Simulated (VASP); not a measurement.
**AlP: single point with HSE06**

Crystal: AlP.

```
Al P
1.0
     0.00000    2.73926    2.73926
     2.73926    0.00000    2.73926
     2.73926    2.73926    0.00000
Al P
1 1
Direct
  0.00000 0.00000 0.00000
  0.25000 0.25000 0.25000
```

- Program: VASP 6.6.1
- Task: single point
- Functional: HSE06
- Potentials or basis: VASP PAW PBE potentials, release 64 (Al, P)
- Cutoff: 400 eV
- k mesh: 6 × 6 × 6
- Occupations: gaussian, width 0.01 eV
- Spin: no spin polarisation
- Dipole correction: no
- Grid for exact exchange (PRECFOCK): Normal
- Further INCAR settings: ALGO = Normal; EDIFF = 1e-06; NBANDS = 11
- Share of exact exchange: 0.25
- Screening parameter: 0.2079 1/Å

```json
{
  "Pressure": "-0.4 GPa",
  "Band gap on the k mesh": "2.29 eV (least direct gap 4.13 eV)"
}
```

Levels at points of the mesh, in eV from the valence-band top:
| k point | band 1 | band 2 | band 3 | band 4 | band 5 | band 6 | band 7 | band 8 |
| --- | --- | --- | --- | --- | --- | --- | --- | --- |
| (0.00, 0.00, 0.00) | -12.71 | 0.00 | 0.00 | 0.00 | 4.13 | 5.47 | 5.47 | 5.47 |
| (0.50, 0.00, 0.00) | -10.87 | -6.05 | -0.84 | -0.84 | 3.61 | 5.75 | 5.75 | 9.27 |
| (0.50, 0.50, 0.00) | -10.15 | -5.83 | -2.30 | -2.30 | 2.29 | 3.23 | 12.39 | 12.39 |

Wall time 5.9 min on 1 thread of Intel(R) Xeon(R) Platinum 8375C CPU @ 2.90GHz (Ice Lake) (shared host), peak memory 0.26 GiB.

Caveat: the PAW data sets were made with another functional, which shifts forces and pressure a little. A k mesh can miss the band edges.
